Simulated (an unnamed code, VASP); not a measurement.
WS2 in VASP and in the unnamed code

File INCAR:

```
SYSTEM = WS2
  ALGO = Normal
  EDIFF = 1E-6
  ENCUT = 520
  GGA = PS
  ISIF = 2
  ISMEAR = 0
  IVDW = 12
  LASPH = .TRUE.
  LCHARG = .FALSE.
  LREAL = .FALSE.
  LWAVE = .FALSE.
  NBANDS = 20
  NELM = 80
  PREC = Accurate
  SIGMA = 0.05
```

Contents of KPOINTS:

```
k-points
0
G
  12 12 2
  0 0 0
```

Contents of POSCAR:

```
WS2
1.0
    3.1758675515      0.0000000000      0.0000000000
   -1.5879337758      2.7503819787      0.0000000000
    0.0000000000      0.0000000000     17.2191130284
W S
1 2
Direct
    0.3333333333      0.6666666667      0.0000000000
    0.6545016127      0.3333333333      0.9071447969
    0.6788317206      0.3333333333      0.0928552031
```

Input for the unnamed code:

```yaml
crystal:
  lattice:
    - [3.1758675515, 0.0, 0.0]
    - [-1.5879337758, 2.7503819787, 0.0]
    - [0.0, 0.0, 17.2191130284]
  atoms:
    - { symbol: W, position: [0.3333333333, 0.6666666667, 0.0] }
    - { symbol: S, position: [0.6545016127, 0.3333333333, 0.9071447969] }
    - { symbol: S, position: [0.6788317206, 0.3333333333, 0.0928552031] }
basis:
  ecutwfc: 420
kpoints:
  mp_grid: { grid: [12, 12, 2] }
hamiltonian:
  xc: pbesol
  dispersion: d3bj
scf:
  occupations: { method: gaussian, width: 0.05 }
output:
  forces: true
  stress: true
  eigenvalues: true
```

Change from the starting cell: mode 4 frozen in at -0.038 Å, equal normal strain along x, y and z +0.0167.

Alike in both runs: task single point; functional PBEsol; dispersion D3(BJ); k mesh 12 × 12 × 2; occupations gaussian, width 0.05 eV; no spin polarisation.

```csv
,VASP,unnamed code
version,VASP 6.6.1,unnamed code
potentials or method,"VASP PAW PBE potentials, release 64 (W_sv, S)","scalar-relativistic, plane waves, PAW"
plane-wave cutoff (eV),520,420
valence electrons in the cell,26,26
```

|  | VASP | unnamed code | unnamed code less VASP |
| --- | --- | --- | --- |
| gap on the k mesh at the Fermi level (eV) | 1.90 | 1.89 | -0.001 |
| least direct gap on the mesh (eV) | 1.91 | 1.90 | -0.004 |
| rms of the force components (eV/Å) | 0.428 | 0.436 | +0.0087 |

VASP's potentials were made for PBE, not for PBEsol. Atom by atom the forces differ by 0.010 eV/Å (rms over components).

Spin-orbit coupling is off throughout.

How long it took:

- unnamed code: 8.2 s of wall time on 1 thread of an Intel Xeon 6975P-C (Granite Rapids), started by `dft run input.yaml --threads 1 --pin off --max-ram 2048MiB --backend cpu --events-out ev --progress --plain --runs-dir out`.

Each time is that of a single run on a shared host, so it is rough. A run may also have computed things that aren't shown. The unnamed code was a development build. These times show the scale of the cost.
